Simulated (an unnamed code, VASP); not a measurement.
# NiO in VASP and in the unnamed code

Contents of INCAR:

```
SYSTEM = NiO
ALGO = Normal ; EDIFF = 1E-6
ENCUT = 600 ; GGA = PE
GGA_COMPAT = .False. ; ISIF = 2
ISMEAR = 0 ; ISPIN = 2
LASPH = .True. ; LCHARG = .False.
LDAU = .True. ; LDAUJ = 0 0
LDAUL = 2 -1 ; LDAUPRINT = 1
LDAUTYPE = 2 ; LDAUU = 6.2 0
LMAXMIX = 4 ; LORBIT = 11
LREAL = .False. ; LWAVE = .False.
MAGMOM = 2 -2 0 0 ; NBANDS = 28
NELM = 200 ; PREC = Accurate
SIGMA = 0.1
```

File KPOINTS:

```
k-points
0
Gamma
  9 9 9
  0 0 0
```

POSCAR

```
NiO
1.0
    0.0000000000      1.6606214600      4.6616119200
   -1.4381403700     -0.8303107300      4.6616119200
    1.4381403700     -0.8303107300      4.6616119200
Ni O
2 2
Direct
    0.5000000000     -0.5000000000      0.5000000000
    1.0000000000      0.0000000000      1.0000000000
    0.2500000000      0.2500000000      0.2500000000
    0.7500000000      0.7500000000      0.7500000000
```

Input for the unnamed code:

```yaml
crystal:
  lattice:
    - [0.0, 1.66062146, 4.66161192]
    - [-1.43814037, -0.83031073, 4.66161192]
    - [1.43814037, -0.83031073, 4.66161192]
  atoms:
    - { symbol: Ni, position: [0.5, -0.5, 0.5], spin: 2.0 }
    - { symbol: O, position: [0.25, 0.25, 0.25] }
    - { symbol: Ni, position: [1.0, 0.0, 1.0], spin: -2.0 }
    - { symbol: O, position: [0.75, 0.75, 0.75] }
basis:
  ecutwfc: 420
kpoints:
  mp_grid: { grid: [9, 9, 9] }
hamiltonian:
  xc: pbe
  pseudopotentials: { kind: paw }
  hubbard: { sites: [{ species: Ni, l: d, u_eff: 6.2 }] }
scf:
  occupations: { method: gaussian, width: 0.1 }
  lower_state_search: "off"
output:
  forces: true
  stress: true
  eigenvalues: true
  populations: true
magnetization:
  spin_polarized: true
```

Alike in both runs: task single point; functional PBE; k mesh 9 × 9 × 9; occupations gaussian, width 0.1 eV; collinear spin; Hubbard terms Ni d U = 6.2 eV.

|  | VASP | unnamed code |
| --- | --- | --- |
| version | VASP 6.6.1 | unnamed code |
| potentials or method | VASP PAW PBE potentials, release 64 (Ni, O) | scalar-relativistic, plane waves, PAW |
| plane-wave cutoff (eV) | 600 | 420 |
| valence electrons in the cell | 32 | 48 |

The unnamed code gave:

* gap on the k mesh at the Fermi level (eV): 3.61
* least direct gap on the mesh (eV): 4.07
* pressure (GPa): 34.5
* net moment per atom (μB): 0.00
* size of the moment on the site where the two differ most (μB): 1.63

Estimate VASP's values.

gap on the k mesh at the Fermi level (eV): 3.78; least direct gap on the mesh (eV): 4.20; pressure (GPa): 19.8; net moment per atom (μB): 0.00; size of the moment on the site where the two differ most (μB): 1.73.

Site moments also hang on the region over which each program counts them. The programs project onto different local orbitals, so the same U acts differently, and such runs can settle in different states. VASP's potentials hold 32 valence electrons a cell and the unnamed code's 48, so a difference there can come from the potentials and not from the codes.

How long it took:

|  | VASP | unnamed code |
| --- | --- | --- |
| wall time | not given | 9.9 s |
| run on | 1 core | 1 thread |
| processor | virtual AMD Turin | Arm Neoverse V2 |
| launch command | `mpirun -np 1 vasp_std > vasp.out` | `dft run input.yaml --threads 1 --pin off --max-ram 3072MiB --backend cpu --events-out ev --progress --plain --runs-dir out` |

Each run was timed once on a shared host, so it is rough. A run may also have computed things that aren't shown. The unnamed code was a development build.
